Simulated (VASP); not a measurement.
# GaF (F-43m) in VASP: further runs, part 2 of 2

VASP 6.6.1. The steps go on from the part before.

### Step 5. Relaxation of cell and atoms, PBE0

The input, POSCAR:

```
GaF
1.0
    0.0000000000      2.8462400000      2.8462400000
    2.8462400000      0.0000000000      2.8462400000
    2.8462400000      2.8462400000      0.0000000000
Ga F
1 1
Direct
    0.2500000000      0.2500000000      0.2500000000
    0.0000000000      0.0000000000      0.0000000000
```

The input, INCAR.step1:

```
  PREC = Accurate
  ENCUT = 600
  EDIFF = 1E-5
  ISMEAR = -1
  SIGMA = 0.05
  LREAL = False
  LASPH = True
  NELM = 60
  ALGO = Normal
  LWAVE = True
  LCHARG = False
  GGA = PE
  NBANDS = 17
```

The input, INCAR.step2:

```
  PREC = Accurate
  ENCUT = 600
  EDIFF = 1E-7
  ISMEAR = -1
  SIGMA = 0.05
  LREAL = False
  LASPH = True
  NELM = 60
  ALGO = Normal
  ISIF = 3
  LWAVE = False
  LCHARG = False
  GGA = PE
  LHFCALC = True
  AEXX = 0.25
  PRECFOCK = Normal
  IBRION = 2
  NSW = 60
  EDIFFG = -0.01
  ISTART = 1
```

The input, KPOINTS:

```
Automatic mesh
0
Gamma
  4 4 4
```

Potentials or basis: VASP PAW PBE potentials, release 64 (Ga_d, F).

Command:

```console
cat potpaw_PBE.64/Ga_d/POTCAR potpaw_PBE.64/F/POTCAR > POTCAR
cp INCAR.step1 INCAR
mpirun -np 1 vasp_std > vasp.out
cp INCAR.step2 INCAR
mpirun -np 1 vasp_std > vasp.out
```

OUTCAR:

```text
PREC = Accurate
   ENCUT = 600
   EDIFF = 1E-7
   ISMEAR = -1
   LREAL = False
   LASPH = True
   NELM = 60
   ISIF = 3
   GGA = PE
   LHFCALC = True
   AEXX = 0.25
   PRECFOCK = Normal
   IBRION = 2
   NSW = 60
   EDIFFG = -0.01
   ISTART = 1

 ion  position               nearest neighbor table
   1  0.250  0.250  0.250-
   2  0.000  0.000  0.000-

  LATTYP: Found a face centered cubic cell.
 ALAT       =     5.6924800000

  Lattice vectors:

 A1 = (   0.0000000000,   2.8462400000,   2.8462400000)
 A2 = (   2.8462400000,   0.0000000000,   2.8462400000)
 A3 = (   2.8462400000,   2.8462400000,   0.0000000000)

Analysis of symmetry for initial positions (statically):
=====================================================================
 Subroutine PRICEL returns:
 Original cell was already a primitive cell.

 Routine SETGRP: Setting up the symmetry group for a
 face centered cubic supercell.

 Subroutine GETGRP returns: Found 24 space group operations
 (whereof 24 operations were pure point group operations)
 out of a pool of 48 trial point group operations.

The static configuration has the point symmetry T_d .

Analysis of symmetry for dynamics (positions and initial velocities):
=====================================================================
 Subroutine PRICEL returns:
 Original cell was already a primitive cell.

 Routine SETGRP: Setting up the symmetry group for a
 face centered cubic supercell.

 Subroutine GETGRP returns: Found 24 space group operations
 (whereof 24 operations were pure point group operations)
 out of a pool of 48 trial point group operations.

The dynamic configuration has the point symmetry T_d .

 Subroutine INISYM returns: Found 24 space group operations
 (whereof 24 operations are pure point group operations),
 and found     1 'primitive' translations

----------------------------------------------------------------------------------------

                                     Primitive cell

  volume of cell :      46.1152

  direct lattice vectors                    reciprocal lattice vectors
     0.000000000  2.846240000  2.846240000    -0.175670358  0.175670358  0.175670358
     2.846240000  0.000000000  2.846240000     0.175670358 -0.175670358  0.175670358
     2.846240000  2.846240000  0.000000000     0.175670358  0.175670358 -0.175670358

  length of vectors
     4.025191210  4.025191210  4.025191210     0.304269986  0.304269986  0.304269986

  position of ions in fractional coordinates (direct lattice)
     0.250000000  0.250000000  0.250000000
     0.000000000  0.000000000  0.000000000

  ion indices of the primitive-cell ions
   primitive index   ion index
                 1           1
                 2           2

----------------------------------------------------------------------------------------

 KPOINTS: Automatic mesh

Automatic generation of k-mesh.
 Grid dimensions read from file:
 generate k-points for:    4    4    4

 Generating k-lattice:

  Cartesian coordinates                     Fractional coordinates (reciprocal lattice)
    -0.043917590  0.043917590  0.043917590     0.250000000  0.000000000  0.000000000
     0.043917590 -0.043917590  0.043917590     0.000000000  0.250000000  0.000000000
     0.043917590  0.043917590 -0.043917590     0.000000000  0.000000000  0.250000000

  Length of vectors
     0.076067496  0.076067496  0.076067496

  Shift w.r.t. Gamma in fractional coordinates (k-lattice)
     0.000000000  0.000000000  0.000000000

 Subroutine IBZKPT returns following result:
 ===========================================

 Found      8 irreducible k-points:

 Following reciprocal coordinates:
            Coordinates               Weight
  0.000000  0.000000  0.000000      1.000000
  0.250000  0.000000  0.000000      8.000000
  0.500000  0.000000  0.000000      4.000000
  0.250000  0.250000  0.000000      6.000000
  0.500000  0.250000  0.000000     24.000000
 -0.250000  0.250000  0.000000     12.000000
  0.500000  0.500000  0.000000      3.000000
 -0.250000  0.500000  0.250000      6.000000
   k-points           NKPTS =      8   k-points in BZ     NKDIM =     64   number of bands    NBANDS=     14
   number of dos      NEDOS =    301   number of ions     NIONS =      2
   total plane-waves  NPLWV =  32768
   dimension x,y,z NGX =    32 NGY =   32 NGZ =   32
   dimension x,y,z NGXF=    64 NGYF=   64 NGZF=   64
   ions per type =               1   1
   NGX,Y,Z   is equivalent  to a cutoff of  13.22, 13.22, 13.22 a.u.
   NGXF,Y,Z  is equivalent  to a cutoff of  26.43, 26.43, 26.43 a.u.
 SYSTEM =  unknown system
   PREC   = accura    normal or accurate (medium, high low for compatibility)
   ISTART =      1    job   : 0-new  1-cont  2-samecut
   ICHARG =      0    charge: 1-file 2-atom 10-const
   ISPIN  =      1    spin polarized calculation?
   LNONCOLLINEAR =      F non collinear calculations
   LSORBIT =      F    spin-orbit coupling
   LASPH  =      T    aspherical Exc in radial PAW
   ENCUT  =  600.0 eV  44.10 Ry    6.64 a.u.   8.04  8.04  8.04*2*pi/ulx,y,z
   NELM   =     60;   NELMIN=  2; NELMDL=  0     # of ELM steps
   EDIFF  = 0.1E-06   stopping-criterion for ELM
   LREAL  =      F    real-space projection
   EDIFFG = -.1E-01   stopping-criterion for IOM
   NSW    =     60    number of steps for IOM
   IBRION =      2    ionic relax: 0-MD 1-quasi-New 2-CG
   NFREE  =      1    steps in history (QN), initial steepest desc. (CG)
   ISIF   =      3    stress and relaxation
   ISYM   =      3    0-nonsym 1-usesym 2-fastsym
   POTIM  = 0.5000    time-step for ionic-motion
   TEBEG  =    0.0;   TEEND  =   0.0 temperature during run
   PSTRESS=    0.0 pullay stress
   NELECT =      20.0000    total number of electrons
   NUPDOWN=      -1.0000    fix difference up-down
   EMIN   =  10.00;   EMAX   =-10.00  energy-range for DOS
   EFERMI =   0.00;   METHOD = LEGACY
   ISMEAR =    -1;   SIGMA  =   0.05  broadening in eV -4-tet -1-fermi 0-gaus
   EFERMI_NEDOS =   21; number of points for ismear=-14 and -15
   IALGO  =     38    algorithm
   IMIX   =      1    mixing-type and parameters
     AMIX     =   0.40;   BMIX     =  1.00
     AMIX_MAG =   1.60;   BMIX_MAG =  1.00
  volume/ion in A,a.u.               =      23.06       155.60
  Fermi-wavevector in a.u.,A,eV,Ry     =   1.239186  2.341723 20.892875  1.535583
  Thomas-Fermi vector in A             =   2.373680
   LORBIT       =      0    0 simple, 1 ext, 2 COOP (PROOUT), +10 PAW based schemes
   GGA     = PE    functional components
   LHFCALC =     T    Hartree Fock is set to
   PRECFOCK=normal    Normal, Fast or Accurate (Low or Medium for compatibility)
   ENCUT4O =  -1.0   cutoff for four orbital integrals eV
   NKREDX  =     1    reduce k-point grid by
   NKREDY  =     1    reduce k-point grid by
   NKREDZ  =     1    reduce k-point grid by
   AEXX    =    0.2500 exact exchange contribution
   HFSCREEN=    0.0000 screening length (either q_TF or 0.3 A-1)
   HFSCREENC=   0.0000 screening length for correlation (either q_TF or 0.3 A-1)
   ENCUTFOCK=  -1.0 apply spherical cutoff to Coloumb kernel
   IVDW    =     0    specifies the selected vdW correction
   LEPSILON=     F    determine dielectric tensor
   LRPA    =     F    only Hartree local field effects (RPA)
 conjugate gradient relaxation of ions
 non-spin polarized calculation
  energy-cutoff  :      600.00
  volume of cell :       46.12
 maximum number of plane-waves:      1572
  NGX = 28; NGY = 28; NGZ = 28

--------------------------------------- Ionic step        1  -------------------------------------------

 number of electron      20.0000005 magnetization

 Free energy of the ion-electron system (eV)
  ---------------------------------------------------
  ext. energy  EPLUGINS =         0.00000000
  ---------------------------------------------------
  free energy    TOTEN  =        -9.94408820 eV

  energy without entropy =       -9.94408820  energy(sigma->0) =       -9.94408820

------------------------ aborting loop because EDIFF is reached ----------------------------------------

  FORCE on cell =-STRESS in cart. coord.  units (eV):
  Direction    XX          YY          ZZ          XY          YZ          ZX
  --------------------------------------------------------------------------------------
  -------------------------------------------------------------------------------------
  Total       -0.1369938     -0.1369938     -0.1369938      0.0000000      0.0000000      0.0000000
  in kB       -4.7595625     -4.7595625     -4.7595625      0.0000000      0.0000000      0.0000000
  external PRESSURE =      -4.7595625 kB  Pullay stress =       0.0000000 kB
[... 129 lines left out ...]
  energy  without entropy=       -9.9452168820  energy(sigma->0) =       -9.94521688

--------------------------------------- Ionic step        5  -------------------------------------------

 number of electron      20.0000014 magnetization

 Free energy of the ion-electron system (eV)
  ---------------------------------------------------
  ext. energy  EPLUGINS =         0.00000000
  ---------------------------------------------------
  free energy    TOTEN  =        -9.94539254 eV

  energy without entropy =       -9.94539254  energy(sigma->0) =       -9.94539254

 E-fermi :   0.2989     XC(G=0):  -6.3361

 val. band max:       -0.8304765907   @ k =  -0.2500   0.5000   0.2500
 cond. band min:       2.9147184483   @ k =   0.5000   0.5000   0.0000
 fundamental gap:      3.7451950390
 Fermi energy:         0.2988890939

 k-point     1 :       0.0000    0.0000    0.0000
  band No.  band energies     occupation
      1     -25.2568      2.00000
      2     -16.7473      2.00000
      3     -16.7473      2.00000
      4     -16.7473      2.00000
      5     -16.7193      2.00000
      6     -16.7193      2.00000
      7      -5.1229      2.00000
      8      -5.1229      2.00000
      9      -5.1229      2.00000
     10      -5.0873      2.00000
     11       7.7158      0.00000
     12       7.7158      0.00000
     13       7.7158      0.00000
     14      10.9625      0.00000
[... 146 lines left out ...]
  FREE ENERGIE OF THE ION-ELECTRON SYSTEM (eV)
  ---------------------------------------------------
  free  energy   TOTEN  =        -9.9453925373 eV

  energy  without entropy=       -9.9453925372  energy(sigma->0) =       -9.94539254

 reached required accuracy - stopping structural energy minimisation
```

Wall time 63 min (1 thread of Intel Xeon Platinum 8488C (Sapphire Rapids), shared host); peak memory 0.2 GiB.

Results:

| Property | Result |
| --- | --- |
| Free energy | -9.9454 eV |
| Relaxed volume | 22.65 Å³/atom |
| Relaxed cell | a = 4.001 Å, b = 4.001 Å, c = 4.001 Å, α = 60.00°, β = 60.00°, γ = 60.00° |
| Space group after relaxing (to 0.1 Å) | F-43m (No. 216) |
| Energy gained by relaxing | 0.7 meV/atom |
| Ionic steps | 5 |
| Pressure after relaxing | 0.0 GPa |
| Band gap on the k mesh | 3.75 eV (least direct gap 3.75 eV) |

Step by step:
```
step  energy change (eV)  largest force (eV/Å)  pressure (GPa)  volume (Å³)
   1              0.0000                0.0000           -0.48        46.12
   2             -0.0010                0.0000           -0.21        45.66
   3             -0.0013                0.0000           -0.08        45.43
   4             -0.0011                0.0000            0.21        44.96
   5             -0.0013                0.0000           -0.03        45.30
```

Final structure:
```
Ga F
1.0
     0.00000    2.82931    2.82931
     2.82931    0.00000    2.82931
     2.82931    2.82931    0.00000
Ga F
1 1
Direct
  0.25000 0.25000 0.25000
  0.00000 0.00000 0.00000
```

Caveat: the k points lie up to 0.48 Å⁻¹ apart in the final cell; the PAW data sets were made with another functional, which shifts forces and pressure a little. A k mesh can miss the band edges.

### Step 6. Summary

```tsv
task	level	cell	cutoff (eV)	share of exact exchange	gap on the mesh (eV)	pressure (GPa)
single point	r2SCAN0	a = 4.025 Å, angles 60.0°, 2 atoms	520	0.25	3.96	-1.2
single point	r2SCANh	a = 4.025 Å, angles 60.0°, 2 atoms	520	0.1	3.05	-1.4
single point	B3LYP	a = 4.069 Å, angles 60.0°, 2 atoms	520	0.2	3.84	-0.1
relaxation of cell and atoms	PBE0	relaxed from a = 4.025 Å, angles 60.0°, 2 atoms	600	0.25	3.75	0.0
```

Alike in all rows: potentials or basis VASP PAW PBE potentials, release 64 (Ga_d, F); no spin polarisation; k mesh 4 × 4 × 4; smearing fermi-dirac 0.05 eV.

Caveats: all runs use coarse meshes; the PAW data sets were made with another functional, which shifts forces and pressure a little.

Absolute energies hang on the potentials; compare differences alone.
